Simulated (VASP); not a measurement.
# VN2 (I4/mcm) in VASP: a series of runs, part 2 of 2

VASP 6.6.1.

**4. Single point, PBE**

INCAR

```
ALGO     = Normal         # electronic algorithm
EDIFF    = 1E-6           # SCF threshold, eV
ENCUT    = 520            # plane-wave cutoff, eV
GGA      = PE             # functional
ISIF     = 2              # what is computed and relaxed
ISMEAR   = 0              # smearing method
LASPH    = T              # aspherical terms in the spheres
LCHARG   = T              # write CHGCAR
LELF     = T              # ELF
LREAL    = F              # projectors in reciprocal space
LVHAR    = T            
LWAVE    = F              # write WAVECAR
NBANDS   = 32             # bands
NELM     = 60             # most SCF steps
PREC     = Accurate       # precision mode
SIGMA    = 0.15           # smearing width, eV
```

KPOINTS

```
k-points
0
Gamma
  18 18 18
```

POSCAR

```
VN2
1.0
   -2.2140383804      2.2140383804      2.3499157374
    2.2140383804     -2.2140383804      2.3499157374
    2.2140383804      2.2140383804     -2.3499157374
V N
2 4
Direct
    0.2500000000      0.2500000000      0.0000000000
    0.7500000000      0.7500000000      0.0000000000
    0.1135731475      0.6135731475      0.7271462950
    0.6135731475      0.8864268525      0.5000000000
    0.8864268525      0.3864268525      0.2728537050
    0.3864268525      0.1135731475      0.5000000000
```

Potentials or basis: VASP PAW PBE potentials, release 64 (V_sv, N).

Command:

```console
cat potpaw_PBE.64/V_sv/POTCAR potpaw_PBE.64/N/POTCAR > POTCAR
mpirun -np 1 vasp_std > vasp.out
```

OUTCAR:

```text
EDIFF = 1E-6
   ENCUT = 520
   GGA = PE
   ISIF = 2
   ISMEAR = 0
   LASPH = T
   LREAL = F
   NELM = 60
   PREC = Accurate

 ion  position               nearest neighbor table
   1  0.250  0.250  0.000-   5 2.14   4 2.14   3 2.14   5 2.14   6 2.14   6 2.14   3 2.14   4 2.14
                             2 2.35   2 2.35
   2  0.750  0.750  0.000-   6 2.14   5 2.14   3 2.14   4 2.14   5 2.14   4 2.14   6 2.14   3 2.14
                             1 2.35   1 2.35
   3  0.114  0.614  0.727-   5 1.42   1 2.14   1 2.14   2 2.14   2 2.14
   4  0.614  0.886  0.500-   6 1.42   2 2.14   1 2.14   2 2.14   1 2.14
   5  0.886  0.386  0.273-   3 1.42   2 2.14   1 2.14   2 2.14   1 2.14
   6  0.386  0.114  0.500-   4 1.42   1 2.14   2 2.14   1 2.14   2 2.14

  LATTYP: Found a body centered tetragonal cell.
 ALAT       =     4.4280767608
 C/A-ratio  =     1.0613708227

  Lattice vectors:

 A1 = (  -2.2140383804,   2.2140383804,   2.3499157374)
 A2 = (   2.2140383804,  -2.2140383804,   2.3499157374)
 A3 = (   2.2140383804,   2.2140383804,  -2.3499157374)

Analysis of symmetry for initial positions (statically):
=====================================================================
[... 182 lines left out ...]

 E-fermi :  11.1915     XC(G=0): -13.6718

 val. band max:       11.1873917908   @ k =  -0.3333   0.3889   0.0556
 cond. band min:      11.1915876392   @ k =  -0.1111  -0.4444   0.0556
 fundamental gap:      0.0041958483
 Fermi energy:        11.1915171867

 k-point     1 :       0.0000    0.0000    0.0000
  band No.  band energies     occupation
      1     -54.3067      2.00000
      2     -54.0464      2.00000
      3     -28.6269      2.00000
      4     -28.1478      2.00000
      5     -28.1478      2.00000
      6     -28.0502      2.00000
[... 829 lines left out ...]
     31      14.1127      0.00000
     32      15.2928      0.00000

 [... further k-points ...]
[... 5 lines left out ...]
  --------------------------------------------------------------------------------------
  -------------------------------------------------------------------------------------
  Total       -5.4660740     -5.4660740     10.0251655      0.0000000     -0.0000000      0.0000000
  in kB     -190.0655984   -190.0655984    348.5937214      0.0000000     -0.0000000      0.0000000
  external PRESSURE =     -10.5124918 kB  Pullay stress =       0.0000000 kB

 VOLUME and BASIS-vectors are now :
 -----------------------------------------------------------------------------
  energy-cutoff  :      520.00
  volume of cell :       46.08
      direct lattice vectors                 reciprocal lattice vectors
    -2.214038380  2.214038380  2.349915737     0.000000000  0.225831677  0.212773587
     2.214038380 -2.214038380  2.349915737     0.225831677  0.000000000  0.212773587
     2.214038380  2.214038380 -2.349915737     0.225831677  0.225831677  0.000000000

 POSITION                                       TOTAL-FORCE (eV/Angst)
 -----------------------------------------------------------------------------------
      0.00000      0.00000      1.17496         0.000000     -0.000000      0.000000
      0.00000      0.00000      3.52487         0.000000     -0.000000      0.000000
      2.71695      0.50291      0.00000        -0.173892     -0.173892      0.000000
      1.71113      0.50291      2.34992         0.173892     -0.173892     -0.000000
     -0.50291      1.71113      2.34992         0.173892      0.173892     -0.000000
      0.50291      1.71113      0.00000        -0.173892      0.173892     -0.000000
 -----------------------------------------------------------------------------------
    total drift:                                0.000000     -0.000000      0.000000

  FREE ENERGIE OF THE ION-ELECTRON SYSTEM (eV)
  ---------------------------------------------------
  free  energy   TOTEN  =       -52.9594493907 eV

  energy  without entropy=      -52.9436443060  energy(sigma->0) =      -52.95154685
```

stdout:

```text
POSCAR found type information on POSCAR V N
 POSCAR found :  2 types and       6 ions
 scaLAPACK will be used
 LDA part: xc-table for (Slater+PW92), standard interpolation
 POSCAR, INCAR and KPOINTS ok, starting setup
 FFT: planning ... GRIDC
 FFT: planning ... GRID_SOFT
 FFT: planning ... GRID
 WAVECAR not read
 entering main loop
```

Wall time 27 min (1 thread of Intel Xeon 8259CL, shared host); peak memory 0.6 GiB.

What came out:

* Free energy: -52.9594 eV
* Pressure: -1.1 GPa
* Largest force: 0.246 eV/Å
* Band gap on the k mesh: zero (band 23 reaches 11.38 eV, above the bottom of band 24 at 11.06 eV)

Forces on the atoms (eV/Å):
```
V    0.000  0.000  0.000
V    0.000  0.000  0.000
N   -0.174 -0.174  0.000
N    0.174 -0.174  0.000
N    0.174  0.174  0.000
N   -0.174  0.174  0.000
```

Stress tensor (GPa, compression positive):
```
-19.01   0.00   0.00
  0.00 -19.01   0.00
  0.00   0.00  34.86
```

Caveat: the run has no spin polarisation.

**5. Overview**

```csv
cell,gap on the mesh (eV),pressure (GPa),largest force (eV/Å)
"a = 3.912 Å, angles 108.9, 108.9, 110.5°, 6 atoms",none,0.8,0.44
"a = 4.010 Å, angles 119.3, 119.3, 91.2°, 6 atoms",none,13.0,1.25
"a = 3.915 Å, angles 111.1, 111.1, 106.2°, 6 atoms",none,-1.1,0.25
```

Alike in all rows: task single point; level PBE; potentials or basis VASP PAW PBE potentials, release 64 (V_sv, N); no spin polarisation; k mesh 18 × 18 × 18; cutoff (eV) 520; smearing gaussian 0.15 eV.

Caveats: the run has no spin polarisation; forces of over 1 eV/Å act on the atoms, so gaps and moduli don't describe the material at rest (some runs).

Total energies depend on the potentials used, so only differences within one code and one set of settings carry meaning.
